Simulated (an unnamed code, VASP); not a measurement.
**ZrB2 in VASP and in the unnamed code**

Contents of INCAR:

```
SYSTEM = ZrB2
PREC     = Accurate       ! precision mode
ENCUT    = 600            ! plane-wave cutoff, eV
EDIFF    = 1E-6           ! SCF threshold, eV
ISMEAR   = -1             ! smearing method
SIGMA    = 0.1            ! smearing width, eV
LREAL    = .FALSE.        ! projectors in reciprocal space
LASPH    = .TRUE.         ! aspherical terms in the spheres
NELM     = 100            ! most SCF steps
ALGO     = Normal         ! electronic algorithm
ISIF     = 3              ! what is computed and relaxed
LWAVE    = .FALSE.        ! write WAVECAR
LCHARG   = .FALSE.        ! write CHGCAR
GGA      = CA             ! functional
IBRION   = 2              ! ionic algorithm
NSW      = 80             ! ionic steps
EDIFFG   = -0.01          ! ionic threshold
```

Contents of KPOINTS:

```
regular mesh
0
G
  11 11 9
  0 0 0
```

Contents of POSCAR:

```
ZrB2
1.0
    3.1700000000      0.0000000000      0.0000000000
   -1.5850000000      2.7453005300      0.0000000000
    0.0000000000      0.0000000000      3.5330000000
Zr B
1 2
Direct
    0.0000000000      0.0000000000      0.0000000000
    0.3333333300      0.6666666700      0.5000000000
    0.6666666700      0.3333333300      0.5000000000
```

Input for the unnamed code:

```yaml
crystal:
  lattice:
    - [3.17, 0.0, 0.0]
    - [-1.585, 2.74530053, 0.0]
    - [0.0, 0.0, 3.533]
  atoms:
    - { symbol: Zr, position: [0.0, 0.0, 0.0] }
    - { symbol: B, position: [0.33333333, 0.66666667, 0.5] }
    - { symbol: B, position: [0.66666667, 0.33333333, 0.5] }
  symmetry: { tolerance: 0.0003 }
hamiltonian:
  xc: lda
  pseudopotentials: { kind: paw, paw: { folder: soft_1 } }
basis:
  ecutwfc: 420
magnetization:
  spin_polarized: false
scf:
  occupations: { method: fermi_dirac, width: 0.1 }
kpoints:
  mp_grid: { grid: [11, 11, 9], shift: [0, 0, 0] }
output:
  forces: true
  stress: true
  eigenvalues: true
relax:
  max_steps: 60
  cell: {}
```

Alike in both runs: task relaxation of cell and atoms; functional LDA; k mesh 11 × 11 × 9; occupations fermi-dirac, width 0.1 eV; no spin polarisation.

```csv
,VASP,unnamed code
version,VASP 6.6.1,unnamed code
potentials or method,"VASP PAW LDA potentials, release 64 (Zr_sv, B), cutoff 600 eV",PAW plane waves
valence electrons in the cell,18,18
```

VASP gave:

- gap on the k mesh at the Fermi level, each at its own relaxed structure (eV): none
- relaxed volume (Å³/atom): 9.90
- relaxed cell length with the largest relative difference (Å): 3.492

**Question.** Which values does the unnamed code return?

**Answer.** gap on the k mesh at the Fermi level, each at its own relaxed structure (eV): none; relaxed volume (Å³/atom): 9.89; relaxed cell length with the largest relative difference (Å): 3.490.

LDA's correlation is that of Perdew and Zunger in VASP and of Perdew and Wang (1992) in the unnamed code. A gap of «none» marks a metal or a gap that the smearing closes.

Time and hardware:

|  | VASP | unnamed code |
| --- | --- | --- |
| wall time | not given | 5.9 s |
| run on | 1 core | 2 threads |
| processor | Intel Xeon 6975P-C | Arm Neoverse V2 |
| launch command | `mpirun -np 1 vasp_std > vasp.out` | `dft run input.yaml --threads 2 --pin off --max-ram 5632MiB --backend cpu --events-out ev --progress --plain --runs-dir out` |

Each time is that of a single run on a host shared with other jobs, which can slow it. The unnamed code's time covers its whole relaxation, of 6 steps. The unnamed code was a development build. These times show the scale of the cost.
